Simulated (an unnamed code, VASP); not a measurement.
As2Pt: VASP beside the unnamed code

INCAR

```
PREC = Accurate ; ENCUT = 500
EDIFF = 1E-7 ; ISMEAR = 0
SIGMA = 0.02 ; LREAL = F
LASPH = T ; NELM = 120
ALGO = Normal ; ISIF = 3
LWAVE = F ; LCHARG = F
IBRION = 2 ; NSW = 70
EDIFFG = -0.005 ; GGA_COMPAT = F
NELMIN = 4
```

The input KPOINTS:

```
regular mesh
0
Gamma
  6 6 6
```

Contents of POSCAR:

```
As2Pt
1.0
    6.0579236455      0.0000000000      0.0000000000
    0.0000000000      6.0579236455      0.0000000000
    0.0000000000      0.0000000000      6.0579236455
As Pt
8 4
Direct
    0.3834645236      0.3834645236      0.3834645236
    0.1165354764      0.6165354764      0.8834645236
    0.8834645236      0.1165354764      0.6165354764
    0.6165354764      0.8834645236      0.1165354764
    0.6165354764      0.6165354764      0.6165354764
    0.8834645236      0.3834645236      0.1165354764
    0.1165354764      0.8834645236      0.3834645236
    0.3834645236      0.1165354764      0.8834645236
    0.0000000000      0.0000000000      0.0000000000
    0.5000000000      0.0000000000      0.5000000000
    0.5000000000      0.5000000000      0.0000000000
    0.0000000000      0.5000000000      0.5000000000
```

Input for the unnamed code:

```yaml
crystal:
  lattice:
    - [6.0579236455, 0.0, 0.0]
    - [0.0, 6.0579236455, 0.0]
    - [0.0, 0.0, 6.0579236455]
  atoms:
    - { symbol: As, position: [0.3834645236, 0.3834645236, 0.3834645236] }
    - { symbol: As, position: [0.1165354764, 0.6165354764, 0.8834645236] }
    - { symbol: As, position: [0.8834645236, 0.1165354764, 0.6165354764] }
    - { symbol: As, position: [0.6165354764, 0.8834645236, 0.1165354764] }
    - { symbol: As, position: [0.6165354764, 0.6165354764, 0.6165354764] }
    - { symbol: As, position: [0.8834645236, 0.3834645236, 0.1165354764] }
    - { symbol: As, position: [0.1165354764, 0.8834645236, 0.3834645236] }
    - { symbol: As, position: [0.3834645236, 0.1165354764, 0.8834645236] }
    - { symbol: Pt, position: [0.0, 0.0, 0.0] }
    - { symbol: Pt, position: [0.5, 0.0, 0.5] }
    - { symbol: Pt, position: [0.5, 0.5, 0.0] }
    - { symbol: Pt, position: [0.0, 0.5, 0.5] }
basis:
  ecutwfc: 420
kpoints:
  mp_grid: { grid: [6, 6, 6] }
hamiltonian:
  xc: lda
scf:
  occupations: { method: gaussian, width: 0.02 }
output:
  forces: true
  stress: true
  eigenvalues: true
  write_density: true
  write_potential: true
  elf: true
  volumetric_format: npy
relax:
  adjacent_minimum: "off"
  f_tol: 0.005
  max_steps: 50
  cell: { stress_tol: 0.05 }
```

Alike in both runs: task relaxation of cell and atoms; functional LDA; k mesh 6 × 6 × 6; occupations gaussian, width 0.02 eV; no spin polarisation.

|  | VASP | unnamed code |
| --- | --- | --- |
| version | VASP 6.6.1 | unnamed code |
| potentials or method | VASP PAW LDA potentials, release 64 (As, Pt) | scalar-relativistic, plane waves, PAW |
| plane-wave cutoff (eV) | 500 | 420 |
| valence electrons in the cell | 80 | 192 |

VASP gave:

| Quantity | Value |
| --- | --- |
| gap on the k mesh at the Fermi level, each at its own relaxed structure (eV) | 0.29 |
| relaxed volume (Å³/atom) | 17.56 |
| relaxed length of the cell vector where the two differ most in proportion (Å) | 5.951 |

Problem. Which values does the unnamed code return?

Solution. gap on the k mesh at the Fermi level, each at its own relaxed structure (eV): 0.30; relaxed volume (Å³/atom): 17.50; relaxed length of the cell vector where the two differ most in proportion (Å): 5.944.

LDA's correlation is that of Perdew and Zunger in VASP and of Perdew and Wang (1992) in the unnamed code. VASP's potentials hold 80 valence electrons a cell and the unnamed code's 192, so a difference there can come from the potentials and not from the codes.

Spin-orbit coupling is off throughout.

How long it took:

|  | VASP | unnamed code |
| --- | --- | --- |
| wall time | not given | 60 s |
| run on | 1 core | 4 threads |
| processor | virtual AMD Turin | Arm Neoverse V2 |
| launch command | `mpirun -np 1 vasp_std > vasp.out` | `dft run input.yaml --threads 4 --pin off --max-ram 10240MiB --backend cpu --events-out ev --progress --plain --runs-dir out` |

Each time is that of a single run on a shared host, so it is rough. The unnamed code's time covers its whole relaxation, of 6 steps. The unnamed code was a development build.
